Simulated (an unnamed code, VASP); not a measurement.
# GaAs in VASP and in the unnamed code

Contents of INCAR:

```
SYSTEM = GaAs
  PREC = Accurate
  ENCUT = 510
  EDIFF = 1E-6
  ISMEAR = -1
  SIGMA = 0.02
  LREAL = .False.
  LASPH = .True.
  NELM = 120
  ALGO = Normal
  ISIF = 2
  LWAVE = .False.
  LCHARG = .False.
  GGA = PE
  NBANDS = 21
  GGA_COMPAT = .False.
```

Contents of KPOINTS:

```
regular mesh
0
Gamma
  8 8 8
  0 0 0
```

Contents of POSCAR:

```
GaAs
1.0
   -0.0424962764      2.8330850953      2.8330850953
    2.8330850953     -0.0424962764      2.8330850953
    2.7905888188      2.7905888188      0.0000000000
Ga As
1 1
Direct
   -0.0019506733     -0.0019506733      0.0019506733
    0.2519506733      0.2519506733      0.2480493267
```

Input for the unnamed code:

```yaml
crystal:
  lattice:
    - [-0.0424962764, 2.8330850953, 2.8330850953]
    - [2.8330850953, -0.0424962764, 2.8330850953]
    - [2.7905888188, 2.7905888188, 0.0]
  atoms:
    - { symbol: Ga, position: [-0.0019506733, -0.0019506733, 0.0019506733] }
    - { symbol: As, position: [0.2519506733, 0.2519506733, 0.2480493267] }
kpoints:
  mp_grid: { grid: [8, 8, 8] }
  band_path:
    path:
      - [0.0, 0.0, 0.0]
      - [-0.5, -0.5, 0.0]
      - [-0.375, -0.375, 0.25]
      - [-0.375, 0.0, 0.375]
      - [0.0, 0.0, 0.5]
      - [-0.5, -0.25, 0.25]
    npoints: 1
hamiltonian:
  xc: pbe
scf:
  occupations: { method: fermi_dirac, width: 0.02 }
  n_extra_bands: 4
output:
  forces: true
  stress: true
  eigenvalues: true
```

Change from the starting cell: shear_xy strain -3.0%.

Alike in both runs: task single point; functional PBE; k mesh 8 × 8 × 8; occupations fermi-dirac, width 0.02 eV; no spin polarisation.

```csv
,VASP,unnamed code
version,VASP 6.6.1,unnamed code
potentials or method,"VASP PAW PBE potentials, release 64 (Ga_d, As_d)","plane waves, PAW"
plane-wave cutoff (eV),510,420
valence electrons in the cell,28,28
```

|  | VASP | unnamed code | unnamed code less VASP |
| --- | --- | --- | --- |
| pressure (GPa) | 2.8 | 2.8 | +0.04 |
| traceless stress, the component that is largest in VASP (GPa) | 1.70 | 1.70 | +0.002 |
| rms of the force components (eV/Å) | 0.012 | 0.013 | +0.0002 |

Atom by atom the forces differ by 0.000 eV/Å (rms over components).
